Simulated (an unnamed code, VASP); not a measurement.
Two plane-wave programs on LaYO

```
La Y O
1.0
     4.10769    0.00000    0.00000
    -2.05385    3.55736    0.00000
     0.00000    0.00000    3.97300
La Y O
1 1 1
Direct
  0.00000 0.00000 0.50000
  0.66667 0.33333 0.00000
  0.33333 0.66667 0.00000
```

Change from the starting cell: species swapped into the ErNiAs type (P-6m2, No. 187).

Alike in both runs: task relaxation of cell and atoms; functional PBE; k mesh 6 × 6 × 4; occupations gaussian, width 0.1 eV; no spin polarisation.

|  | VASP | unnamed code |
| --- | --- | --- |
| version | VASP 6.6.1 | unnamed code |
| potentials or method | VASP PAW PBE potentials, release 64 (La, Y_sv, O_h) | scalar-relativistic, plane waves, PAW |
| plane-wave cutoff (eV) | 1340 | 420 |
| valence electrons in the cell | 28 | 28 |

The unnamed code gave:

| Item | Value |
| --- | --- |
| gap on the k mesh at the Fermi level, each at its own relaxed structure (eV) | none |
| relaxed volume (Å³/atom) | 28.71 |
| relaxed length of the cell vector where the two differ most in proportion (Å) | 7.123 |

Problem. Estimate VASP's values.

Solution. gap on the k mesh at the Fermi level, each at its own relaxed structure (eV): none; relaxed volume (Å³/atom): 26.14; relaxed length of the cell vector where the two differ most in proportion (Å): 6.381.

A gap of «none» marks a metal or a gap that the smearing closes. One of these differences is far larger than is usual between the two programs; its cause wasn't traced.

The k mesh is coarse, so the values compare programs but aren't converged. Spin-orbit coupling is off throughout. Noted on VASP's run: the volume moved by over 15 %.

Time and hardware:

|  | VASP | unnamed code |
| --- | --- | --- |
| wall time | not given | 38 s |
| run on | 1 core | 1 thread |
| processor | AMD EPYC 7R43 (Zen 3) | Intel Xeon Platinum 8559C (Emerald Rapids) |
| launch command | `mpirun -np 1 vasp_std > vasp.out` | `dft run input.yaml --threads 1 --pin off --max-ram 2560MiB --backend cpu --events-out ev --progress --plain --runs-dir out` |

Each run was timed once on a shared host, so it is rough. The unnamed code's time covers its whole relaxation, of 21 steps. The unnamed code was a development build.
